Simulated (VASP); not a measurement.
Write the native input for VASP 6.6.1 that does the following.

```yaml
Task: single point
Functional: PBE
Potentials_or_basis: VASP PAW PBE potentials, release 64 (Al, N)
Cutoff: 520 eV
k_mesh: 1 × 1 × 2, shifted
Occupations: fermi-dirac, width 0.01 eV
Spin: no spin polarisation
Dipole_correction: no
Further_INCAR_settings: LREAL = Auto; ALGO = Normal; EDIFF = 1e-06; NBANDS = 46
```

The structure of AlN lies in POSCAR:

```
AlN
1.0
    6.2595139092      0.0000000618      0.0000000000
   -3.1297570081      5.4208980298      0.0000000000
    0.0000000000      0.0000000000      5.0174032950
Al N
8 8
Direct
    0.3335524029      0.1664661886      0.5000247806
    0.3335524029      0.6664661886      0.5000247806
    0.8335524029      0.1664661886      0.5000247806
    0.8335524029      0.6664661886      0.5000247806
    0.1664661886      0.3335524029      0.0000247806
    0.1664661886      0.8335524029      0.0000247806
    0.6664661886      0.3335524029      0.0000247806
    0.6664661886      0.8335524029      0.0000247806
    0.3319615438      0.1680198647      0.8799752194
    0.1680198647      0.3319615438      0.3799752194
    0.3319615438      0.6680198647      0.8799752194
    0.1680198647      0.8319615438      0.3799752194
    0.8319615438      0.1680198647      0.8799752194
    0.6680198647      0.3319615438      0.3799752194
    0.8319615438      0.6680198647      0.8799752194
    0.6680198647      0.8319615438      0.3799752194
```

These files were run (other wordings do the same):

INCAR

```
  ALGO = Normal
  EDIFF = 1E-6
  ENCUT = 520
  GGA = PE
  ISIF = 2
  ISMEAR = -1
  LASPH = True
  LCHARG = False
  LREAL = Auto
  LWAVE = False
  NBANDS = 46
  NELM = 100
  PREC = Accurate
  SIGMA = 0.01
```

KPOINTS

```
Automatic mesh
0
Gamma
  1 1 2
  0.25 0.25 0.25
```

Potentials or basis: VASP PAW PBE potentials, release 64 (Al, N).

Command:

```sh
$ cat potpaw_PBE.64/Al/POTCAR potpaw_PBE.64/N/POTCAR > POTCAR
$ mpirun -np 1 vasp_std > vasp.out
```

Results of the run:

```
Pressure               : -0.6 GPa
Largest force          : 0.206 eV/Å
Band gap on the k mesh : 5.74 eV
```

Caveat: the k points lie up to 0.58 Å⁻¹ apart; a shifted mesh leaves out Γ, where band edges can lie.

It took 91 s on 1 thread of Intel(R) Xeon(R) Platinum 8259CL CPU @ 2.50GHz (Skylake/Cascade Lake), with other jobs on the host, peak memory 0.3 GiB.
